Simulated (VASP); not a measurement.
# Ir (Fm-3m) in VASP: further runs

The runs below take Ir through single point, with LDA.

Program: VASP 6.6.1. These are calculated values, not measurements. Logs are shortened: lines on timing, memory, paths and dates and some standing lists are left out, and cuts for length are marked.

## Step 1: The cell of the first run

Symmetry: Fm-3m, No. 225, cubic system. Conventional cell: a = 3.854 Å, b = 3.854 Å, c = 3.854 Å, α = 90.00°, β = 90.00°, γ = 90.00°. Within 3.6 Å of Ir (site symmetry m-3m) lie 12 Ir at 2.73 Å.

## Step 2: Single point, LDA

INCAR reads:

```
SYSTEM = Ir
  PREC = Accurate
  ENCUT = 500
  EDIFF = 1E-6
  ISMEAR = 0
  SIGMA = 0.1
  LREAL = .FALSE.
  LASPH = .TRUE.
  NELM = 120
  ALGO = Normal
  ISIF = 2
  LWAVE = .FALSE.
  LCHARG = .TRUE.
  GGA = CA
  LELF = .TRUE.
  LVHAR = .TRUE.
  NBANDS = 10
  GGA_COMPAT = .FALSE.
```

KPOINTS reads:

```
Automatic mesh
0
G
  8 8 8
  0 0 0
```

POSCAR reads:

```
Ir
1.0
    0.0000000000      1.9269646700      1.9269646700
    1.9269646700      0.0000000000      1.9269646700
    1.9269646700      1.9269646700      0.0000000000
Ir
1
Direct
    0.0000000000      0.0000000000      0.0000000000
```

Potentials or basis: VASP PAW LDA potentials, release 64 (Ir).

Run with:

```sh
$ cat potpaw_LDA.64/Ir/POTCAR > POTCAR
$ mpirun -np 1 vasp_std > vasp.out
```

OUTCAR:

```text
SYSTEM = Ir
   PREC = Accurate
   ENCUT = 500
   EDIFF = 1E-6
   ISMEAR = 0
   LREAL = .FALSE.
   LASPH = .TRUE.
   NELM = 120
   ISIF = 2
   GGA = CA

 ion  position               nearest neighbor table
   1  0.000  0.000  0.000-

  LATTYP: Found a face centered cubic cell.
 ALAT       =     3.8539293400

  Lattice vectors:

 A1 = (   0.0000000000,   1.9269646700,   1.9269646700)
 A2 = (   1.9269646700,   0.0000000000,   1.9269646700)
 A3 = (   1.9269646700,   1.9269646700,   0.0000000000)

Analysis of symmetry for initial positions (statically):
=====================================================================
 Subroutine PRICEL returns:
 Original cell was already a primitive cell.

 Routine SETGRP: Setting up the symmetry group for a
 face centered cubic supercell.

 Subroutine GETGRP returns: Found 48 space group operations
 (whereof 48 operations were pure point group operations)
 out of a pool of 48 trial point group operations.

The static configuration has the point symmetry O_h .

Analysis of symmetry for dynamics (positions and initial velocities):
=====================================================================
 Subroutine PRICEL returns:
 Original cell was already a primitive cell.

 Routine SETGRP: Setting up the symmetry group for a
 face centered cubic supercell.

 Subroutine GETGRP returns: Found 48 space group operations
 (whereof 48 operations were pure point group operations)
 out of a pool of 48 trial point group operations.

The dynamic configuration has the point symmetry O_h .

 Subroutine INISYM returns: Found 48 space group operations
 (whereof 48 operations are pure point group operations),
 and found     1 'primitive' translations

----------------------------------------------------------------------------------------

                                     Primitive cell

  volume of cell :      14.3104

  direct lattice vectors                    reciprocal lattice vectors
     0.000000000  1.926964670  1.926964670    -0.259475437  0.259475437  0.259475437
     1.926964670  0.000000000  1.926964670     0.259475437 -0.259475437  0.259475437
     1.926964670  1.926964670  0.000000000     0.259475437  0.259475437 -0.259475437

  length of vectors
     2.725139571  2.725139571  2.725139571     0.449424640  0.449424640  0.449424640

  position of ions in fractional coordinates (direct lattice)
     0.000000000  0.000000000  0.000000000

  ion indices of the primitive-cell ions
   primitive index   ion index
                 1           1

----------------------------------------------------------------------------------------

 KPOINTS: Automatic mesh

Automatic generation of k-mesh.
 Grid dimensions read from file:
 generate k-points for:    8    8    8

 Generating k-lattice:

  Cartesian coordinates                     Fractional coordinates (reciprocal lattice)
    -0.032434430  0.032434430  0.032434430     0.125000000  0.000000000  0.000000000
     0.032434430 -0.032434430  0.032434430     0.000000000  0.125000000  0.000000000
     0.032434430  0.032434430 -0.032434430     0.000000000  0.000000000  0.125000000

  Length of vectors
     0.056178080  0.056178080  0.056178080

  Shift w.r.t. Gamma in fractional coordinates (k-lattice)
     0.000000000  0.000000000  0.000000000

 Subroutine IBZKPT returns following result:
 ===========================================

 Found     29 irreducible k-points:

 Following reciprocal coordinates:
            Coordinates               Weight
  0.000000  0.000000  0.000000      1.000000
  0.125000  0.000000  0.000000      8.000000
  0.250000  0.000000  0.000000      8.000000
  0.375000  0.000000  0.000000      8.000000
  0.500000  0.000000  0.000000      4.000000
  0.125000  0.125000  0.000000      6.000000
[... 16 lines left out ...]
  0.500000  0.250000  0.125000     48.000000
 -0.375000  0.250000  0.125000     24.000000
 [... further k-points ...]
   k-points           NKPTS =     29   k-points in BZ     NKDIM =     29   number of bands    NBANDS=     10
   number of dos      NEDOS =    301   number of ions     NIONS =      1
   total plane-waves  NPLWV =   8000
   dimension x,y,z NGX =    20 NGY =   20 NGZ =   20
   dimension x,y,z NGXF=    40 NGYF=   40 NGZF=   40
   ions per type =               1
   NGX,Y,Z   is equivalent  to a cutoff of  12.20, 12.20, 12.20 a.u.
   NGXF,Y,Z  is equivalent  to a cutoff of  24.40, 24.40, 24.40 a.u.
 SYSTEM =  Ir
   PREC   = accura    normal or accurate (medium, high low for compatibility)
   ISTART =      0    job   : 0-new  1-cont  2-samecut
   ICHARG =      2    charge: 1-file 2-atom 10-const
   ISPIN  =      1    spin polarized calculation?
   LNONCOLLINEAR =      F non collinear calculations
   LSORBIT =      F    spin-orbit coupling
   LASPH  =      T    aspherical Exc in radial PAW
   ENCUT  =  500.0 eV  36.75 Ry    6.06 a.u.   4.97  4.97  4.97*2*pi/ulx,y,z
   NELM   =    120;   NELMIN=  2; NELMDL= -5     # of ELM steps
   EDIFF  = 0.1E-05   stopping-criterion for ELM
   LREAL  =      F    real-space projection
   EDIFFG = 0.1E-04   stopping-criterion for IOM
   NSW    =      0    number of steps for IOM
   IBRION =     -1    ionic relax: 0-MD 1-quasi-New 2-CG
   NFREE  =      0    steps in history (QN), initial steepest desc. (CG)
   ISIF   =      2    stress and relaxation
   ISYM   =      2    0-nonsym 1-usesym 2-fastsym
   POTIM  = 0.5000    time-step for ionic-motion
   TEBEG  =    0.0;   TEEND  =   0.0 temperature during run
   PSTRESS=    0.0 pullay stress
   NELECT =       9.0000    total number of electrons
   NUPDOWN=      -1.0000    fix difference up-down
   EMIN   =  10.00;   EMAX   =-10.00  energy-range for DOS
   EFERMI =   0.00;   METHOD = LEGACY
   ISMEAR =     0;   SIGMA  =   0.10  broadening in eV -4-tet -1-fermi 0-gaus
   EFERMI_NEDOS =   21; number of points for ismear=-14 and -15
   IALGO  =     38    algorithm
   IMIX   =      4    mixing-type and parameters
     AMIX     =   0.40;   BMIX     =  1.00
     AMIX_MAG =   1.60;   BMIX_MAG =  1.00
  volume/ion in A,a.u.               =      14.31        96.57
  Fermi-wavevector in a.u.,A,eV,Ry     =   1.402615  2.650559 26.767147  1.967330
  Thomas-Fermi vector in A             =   2.525359
   LORBIT       =      0    0 simple, 1 ext, 2 COOP (PROOUT), +10 PAW based schemes
   GGA     = CA    functional components
   LHFCALC =     F    Hartree Fock is set to
   AEXX    =    0.0000 exact exchange contribution
   IVDW    =     0    specifies the selected vdW correction
   LEPSILON=     F    determine dielectric tensor
   LRPA    =     F    only Hartree local field effects (RPA)
 non-spin polarized calculation
 Gauss-broadening in eV      SIGMA  =   0.10
  energy-cutoff  :      500.00
  volume of cell :       14.31
 maximum number of plane-waves:       380
   NGX =  9   NGY =  9   NGZ =  9

 number of electron       9.0000000 magnetization

 Free energy of the ion-electron system (eV)
  ---------------------------------------------------
  ext. energy  EPLUGINS =         0.00000000
  ---------------------------------------------------
  free energy    TOTEN  =       -10.24036647 eV

  energy without entropy =      -10.23111865  energy(sigma->0) =      -10.23574256

 E-fermi :  10.1557     XC(G=0): -14.0730

 val. band max:       10.1103918354   @ k =  -0.3750   0.1250   0.0000
 cond. band min:      10.1695717573   @ k =  -0.3750   0.2500   0.0000
 fundamental gap:      0.0591799219
 Fermi energy:        10.1557022624

 k-point     1 :       0.0000    0.0000    0.0000
  band No.  band energies     occupation
      1      -0.8752      2.00000
      2       6.2563      2.00000
      3       6.2563      2.00000
      4       6.2563      2.00000
      5       8.9520      2.00000
      6       8.9520      2.00000
      7      24.4623      0.00000
      8      29.9533      0.00000
      9      29.9533      0.00000
     10      29.9533      0.00000

 k-point     2 :       0.1250    0.0000    0.0000
  band No.  band energies     occupation
      1      -0.2103      2.00000
      2       5.9449      2.00000
      3       6.5179      2.00000
      4       6.5179      2.00000
      5       8.8113      2.00000
      6       8.8113      2.00000
      7      25.5479      0.00000
      8      27.4024      0.00000
      9      31.0500      0.00000
     10      31.0500      0.00000

 k-point     3 :       0.2500    0.0000    0.0000
  band No.  band energies     occupation
      1       1.3097      2.00000
      2       5.7701      2.00000
      3       6.7069      2.00000
      4       6.7069      2.00000
      5       9.1207      2.00000
      6       9.1207      2.00000
      7      23.8688      0.00000
      8      26.8429      0.00000
      9      33.6735      0.00000
     10      33.6736      0.00000

 k-point     4 :       0.3750    0.0000    0.0000
  band No.  band energies     occupation
      1       2.0855      2.00000
      2       6.3710      2.00000
      3       6.3710      2.00000
      4       7.4841      2.00000
      5      10.3064      0.03311
      6      10.3064      0.03311
      7      19.9407      0.00000
      8      24.9128      0.00000
      9      31.3934      0.00000
     10      31.3934      0.00000
[... 222 lines left out ...]
 k-point    22 :       0.3750    0.2500    0.1250
  band No.  band energies     occupation
      1       2.6981      2.00000
      2       4.6418      2.00000
      3       6.2033      2.00000
      4       8.2485      2.00000
      5       8.3471      2.00000
      6      10.8905      0.00000
      7      24.3560      0.00000
      8      26.9941      0.00000
      9      28.6300      0.00000
     10      30.6693      0.00000

 k-point    23 :       0.5000    0.2500    0.1250
  band No.  band energies     occupation
      1       3.5512      2.00000
      2       5.2063      2.00000
      3       5.5724      2.00000
      4       7.8874      2.00000
      5       9.9542      1.99563
      6      12.9395      0.00000
      7      20.2672      0.00000
      8      25.4894      0.00000
      9      26.8796      0.00000
     10      31.4376      0.00000

 k-point    24 :      -0.3750    0.2500    0.1250
  band No.  band energies     occupation
      1       3.5693      2.00000
      2       4.9711      2.00000
      3       6.5565      2.00000
      4       7.5762      2.00000
      5      10.6692      0.00000
      6      15.2574      0.00000
      7      16.6757      0.00000
      8      25.8215      0.00000
      9      25.8776      0.00000
     10      29.8082      0.00000

 [... further k-points ...]

------------------------ aborting loop because EDIFF is reached ----------------------------------------

  FORCE on cell =-STRESS in cart. coord.  units (eV):
  Direction    XX          YY          ZZ          XY          YZ          ZX
  --------------------------------------------------------------------------------------
  -------------------------------------------------------------------------------------
  Total       -0.7969732     -0.7969732     -0.7969732      0.0000000     -0.0000000     -0.0000000
  in kB      -89.2283917    -89.2283917    -89.2283917      0.0000000     -0.0000000     -0.0000000
  external PRESSURE =     -89.2283917 kB  Pullay stress =       0.0000000 kB

 VOLUME and BASIS-vectors are now :
 -----------------------------------------------------------------------------
  energy-cutoff  :      500.00
  volume of cell :       14.31
      direct lattice vectors                 reciprocal lattice vectors
     0.000000000  1.926964670  1.926964670    -0.259475437  0.259475437  0.259475437
     1.926964670  0.000000000  1.926964670     0.259475437 -0.259475437  0.259475437
     1.926964670  1.926964670  0.000000000     0.259475437  0.259475437 -0.259475437

 POSITION                                       TOTAL-FORCE (eV/Angst)
 -----------------------------------------------------------------------------------
      0.00000      0.00000      0.00000        -0.000000     -0.000000     -0.000000
 -----------------------------------------------------------------------------------
    total drift:                                0.000000     -0.000000     -0.000000

  FREE ENERGIE OF THE ION-ELECTRON SYSTEM (eV)
  ---------------------------------------------------
  free  energy   TOTEN  =       -10.2403664682 eV

  energy  without entropy=      -10.2311186495  energy(sigma->0) =      -10.23574256
```

Wall time 7.3 s (1 thread of Intel Xeon 8259CL, shared host); peak memory 0.12 GiB.

Results:

| Quantity | Value |
| --- | --- |
| Free energy | -10.2404 eV |
| Pressure | -8.9 GPa |
| Band gap on the k mesh | zero (an odd number of electrons rules out a gap without spin polarisation) |

Levels at points of the mesh, in eV from the Fermi level:
| k point | band 1 | band 2 | band 3 | band 4 | band 5 | band 6 | band 7 | band 8 | band 9 |
| --- | --- | --- | --- | --- | --- | --- | --- | --- | --- |
| (0.00, 0.00, 0.00) | -11.03 | -3.90 | -3.90 | -3.90 | -1.20 | -1.20 | 14.31 | 19.80 | 19.80 |
| (0.50, 0.00, 0.00) | -8.05 | -3.98 | -3.98 | -0.73 | 0.84 | 0.84 | 7.10 | 13.86 | 19.59 |
| (0.50, 0.50, 0.00) | -7.82 | -7.29 | 0.83 | 1.39 | 1.39 | 1.69 | 10.32 | 11.60 | 11.60 |

Caveat: the cell stands under tension; spin-orbit coupling is left out, which moves the levels of the heavy elements.

## Step 3: Single point, LDA

This run uses another cell than the first one, of 13.89 Å³/atom.

INCAR reads:

```
PREC = Accurate
ENCUT = 500
EDIFF = 1E-6
ISMEAR = 0
SIGMA = 0.1
LREAL = F
LASPH = T
NELM = 120
ALGO = Normal
ISIF = 2
LWAVE = F
LCHARG = T
GGA = CA
LELF = T
LVHAR = T
NBANDS = 10
GGA_COMPAT = F
```

KPOINTS reads:

```
Automatic mesh
0
Gamma
  8 8 8
```

POSCAR reads:

```
Ir
1.0
    0.0000000000      1.9078981113      1.9078981113
    1.9078981113      0.0000000000      1.9078981113
    1.9078981113      1.9078981113      0.0000000000
Ir
1
Direct
    0.0000000000      0.0000000000      0.0000000000
```

Potentials or basis: VASP PAW LDA potentials, release 64 (Ir).

Run with:

```sh
$ cat potpaw_LDA.64/Ir/POTCAR > POTCAR
$ mpirun -np 1 vasp_std > vasp.out
```

Run time: 7.2 s. Hardware: 1 thread of Intel Xeon 8259CL, shared host; peak memory 0.12 GiB.

It converged, with:

* Free energy: -10.2489 eV
* Pressure: 2.5 GPa
* Band gap on the k mesh: zero (an odd number of electrons rules out a gap without spin polarisation)

Levels at points of the mesh, in eV from the Fermi level:
```tsv
k point	band 2	band 3	band 4	band 5	band 6	band 7
(0.00, 0.00, 0.00)	-4.08	-4.08	-4.08	-1.26	-1.26	14.24
(0.50, 0.00, 0.00)	-4.17	-4.17	-0.81	0.88	0.88	7.40
(0.50, 0.50, 0.00)	-7.63	0.88	1.47	1.47	1.68	10.73
```

Caveat: spin-orbit coupling is left out, which moves the levels of the heavy elements.

The gap in the log of VASP goes by the Fermi energy; the results here count the filled bands.